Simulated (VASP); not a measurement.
# Al4Ni3Pd (P4/mmm) in VASP: notebook, part 2 of 2

VASP 6.6.1. The steps go on from the part before.

## 3. Single point, PBE

POSCAR

```
Al4Ni3Pd
1.0
    4.1439582000      0.0000000000      0.0000000000
    0.0000000000      4.1439582000      0.0000000000
    0.0000000000      0.0000000000      5.9459083000
Al Ni Pd
4 3 1
Direct
    0.5000000000      0.0000000000      0.7391910000
    0.5000000000      0.0000000000      0.2608090000
    0.0000000000      0.5000000000      0.7391910000
    0.0000000000      0.5000000000      0.2608090000
    0.0000000000      0.0000000000      0.5000000000
    0.0000000000      0.0000000000      0.0000000000
    0.5000000000      0.5000000000      0.5000000000
    0.5000000000      0.5000000000      0.0000000000
```

INCAR.step1

```
SYSTEM = Al4Ni3Pd
PREC = Accurate
ENCUT = 520
EDIFF = 1E-6
ISMEAR = 0
SIGMA = 0.1
LREAL = .False.
LASPH = .True.
NELM = 100
ALGO = Fast
ISIF = 2
LWAVE = .False.
LCHARG = .True.
LMAXMIX = 4
GGA = PE
NBANDS = 36
```

KPOINTS.step1

```
Automatic mesh
0
Gamma
  10 10 6
  0 0 0
```

INCAR.step2

```
SYSTEM = Al4Ni3Pd
PREC = Accurate
ENCUT = 520
EDIFF = 1E-6
ISMEAR = -5
SIGMA = 0.1
LREAL = .False.
LASPH = .True.
NELM = 100
ALGO = Fast
ISIF = 2
LWAVE = .False.
LCHARG = .False.
LMAXMIX = 4
GGA = PE
LORBIT = 11
NEDOS = 2001
ICHARG = 11
```

KPOINTS.step2

```
Automatic mesh
0
Gamma
  15 15 9
  0 0 0
```

Potentials or basis: VASP PAW PBE potentials, release 64 (Al, Ni, Pd).

Command:

```bash
$ cat potpaw_PBE.64/Al/POTCAR potpaw_PBE.64/Ni/POTCAR potpaw_PBE.64/Pd/POTCAR > POTCAR
$ cp INCAR.step1 INCAR
$ cp KPOINTS.step1 KPOINTS
$ mpirun -np 1 vasp_std > vasp.out
$ cp INCAR.step2 INCAR
$ cp KPOINTS.step2 KPOINTS
$ mpirun -np 1 vasp_std > vasp.out
```

OUTCAR:

```text
SYSTEM = Al4Ni3Pd
   PREC = Accurate
   ENCUT = 520
   EDIFF = 1E-6
   ISMEAR = -5
   LREAL = .False.
   LASPH = .True.
   NELM = 100
   ISIF = 2
   GGA = PE
   LORBIT = 11
   ICHARG = 11

 ion  position               nearest neighbor table
   1  0.500  0.000  0.739-   5 2.51   7 2.51   7 2.51   5 2.51   6 2.59   8 2.59   8 2.59   6 2.59
                             2 2.84   3 2.93   3 2.93   3 2.93   3 2.93   2 3.10
   2  0.500  0.000  0.261-   5 2.51   7 2.51   7 2.51   5 2.51   6 2.59   8 2.59   8 2.59   6 2.59
                             1 2.84   4 2.93   4 2.93   4 2.93   4 2.93   1 3.10
   3  0.000  0.500  0.739-   5 2.51   7 2.51   5 2.51   7 2.51   6 2.59   6 2.59   8 2.59   8 2.59
                             4 2.84   1 2.93   1 2.93   1 2.93   1 2.93   4 3.10
   4  0.000  0.500  0.261-   5 2.51   7 2.51   5 2.51   7 2.51   6 2.59   6 2.59   8 2.59   8 2.59
                             3 2.84   2 2.93   2 2.93   2 2.93   2 2.93   3 3.10
   5  0.000  0.000  0.500-   1 2.51   2 2.51   3 2.51   4 2.51   3 2.51   4 2.51   1 2.51   2 2.51
                             7 2.93   7 2.93   7 2.93   7 2.93   6 2.97   6 2.97
   6  0.000  0.000  0.000-   1 2.59   2 2.59   3 2.59   4 2.59   3 2.59   4 2.59   1 2.59   2 2.59
                             8 2.93   8 2.93   8 2.93   8 2.93   5 2.97   5 2.97
   7  0.500  0.500  0.500-   1 2.51   2 2.51   3 2.51   4 2.51   1 2.51   2 2.51   3 2.51   4 2.51
                             5 2.93   5 2.93   5 2.93   5 2.93   8 2.97   8 2.97
   8  0.500  0.500  0.000-   1 2.59   2 2.59   3 2.59   4 2.59   1 2.59   2 2.59   3 2.59   4 2.59
                             6 2.93   6 2.93   6 2.93   6 2.93   7 2.97   7 2.97

  LATTYP: Found a simple tetragonal cell.
 ALAT       =     4.1439582000
 C/A-ratio  =     1.4348379045

  Lattice vectors:

 A1 = (   4.1439582000,   0.0000000000,   0.0000000000)
 A2 = (   0.0000000000,   4.1439582000,   0.0000000000)
 A3 = (   0.0000000000,   0.0000000000,   5.9459083000)

Analysis of symmetry for initial positions (statically):
=====================================================================
 Subroutine PRICEL returns:
 Original cell was already a primitive cell.

 Routine SETGRP: Setting up the symmetry group for a
[... 178 lines left out ...]
  ---------------------------------------------------
  free energy    TOTEN  =       -42.13850560 eV

  energy without entropy =      -42.13850560  energy(sigma->0) =      -42.13850560

 E-fermi :   9.9526     XC(G=0): -11.9633

 val. band max:       10.0390516666   @ k =   0.0000   0.0000   0.4444
 cond. band min:       9.8765426138   @ k =   0.4000   0.1333   0.1111
 fundamental gap:     -0.1625090529
 Fermi energy:         9.9525841173

 k-point     1 :       0.0000    0.0000    0.0000
  band No.  band energies     occupation
      1      -0.9176      2.00000
      2       3.0607      2.00000
      3       3.1351      2.00000
      4       3.9116      2.00000
      5       4.9613      2.00000
      6       4.9613      2.00000
[... 805 lines left out ...]
     30      12.6908      0.00000
     31      14.1581      0.00000

 [... further k-points ...]

------------------------ aborting loop because EDIFF is reached ----------------------------------------

  FORCE on cell =-STRESS in cart. coord.  units (eV):
  Direction    XX          YY          ZZ          XY          YZ          ZX
  --------------------------------------------------------------------------------------
  -------------------------------------------------------------------------------------
  Total        0.8190882      0.8190882      0.8531102      0.0000000      0.0000000     -0.0000000
  in kB       12.8526392     12.8526392     13.3864917      0.0000000      0.0000000     -0.0000000
  external PRESSURE =      13.0305900 kB  Pullay stress =       0.0000000 kB

 VOLUME and BASIS-vectors are now :
 -----------------------------------------------------------------------------
  energy-cutoff  :      520.00
  volume of cell :      102.11
      direct lattice vectors                 reciprocal lattice vectors
     4.143958200  0.000000000  0.000000000     0.241315175  0.000000000  0.000000000
     0.000000000  4.143958200  0.000000000     0.000000000  0.241315175  0.000000000
     0.000000000  0.000000000  5.945908300     0.000000000  0.000000000  0.168182883

 POSITION                                       TOTAL-FORCE (eV/Angst)
 -----------------------------------------------------------------------------------
      2.07198      0.00000      4.39516         0.000000      0.000000     -0.011807
      2.07198      0.00000      1.55075         0.000000      0.000000      0.011807
      0.00000      2.07198      4.39516        -0.000000     -0.000000     -0.011807
      0.00000      2.07198      1.55075         0.000000     -0.000000      0.011807
      0.00000      0.00000      2.97295         0.000000     -0.000000      0.000000
      0.00000      0.00000      0.00000         0.000000     -0.000000      0.000000
      2.07198      2.07198      2.97295         0.000000     -0.000000      0.000000
      2.07198      2.07198      0.00000         0.000000     -0.000000      0.000000
 -----------------------------------------------------------------------------------
    total drift:                                0.000000     -0.000000     -0.000000

  FREE ENERGIE OF THE ION-ELECTRON SYSTEM (eV)
  ---------------------------------------------------
  free  energy   TOTEN  =       -42.1385055975 eV

  energy  without entropy=      -42.1385055975  energy(sigma->0) =      -42.13850560

 total charge

# of ion       s       p       d       tot
------------------------------------------
    1        0.379   0.396   0.000   0.775
    2        0.379   0.396   0.000   0.775
    3        0.379   0.396   0.000   0.775
    4        0.379   0.396   0.000   0.775
    5        0.467   0.497   8.463   9.428
    6        0.432   0.440   8.459   9.332
    7        0.465   0.492   8.478   9.435
    8        0.552   0.651   8.613   9.817
--------------------------------------------------
tot          3.433   3.665  34.014  41.112
```

Run time: 13 min. Hardware: 1 thread of Intel Xeon 6975P-C (Granite Rapids), shared host; peak memory 0.6 GiB.

Results:

```
Valence electrons inside the program's atomic spheres : Al 0.78; Ni 9.43, 9.33, 9.44; Pd 9.82
```
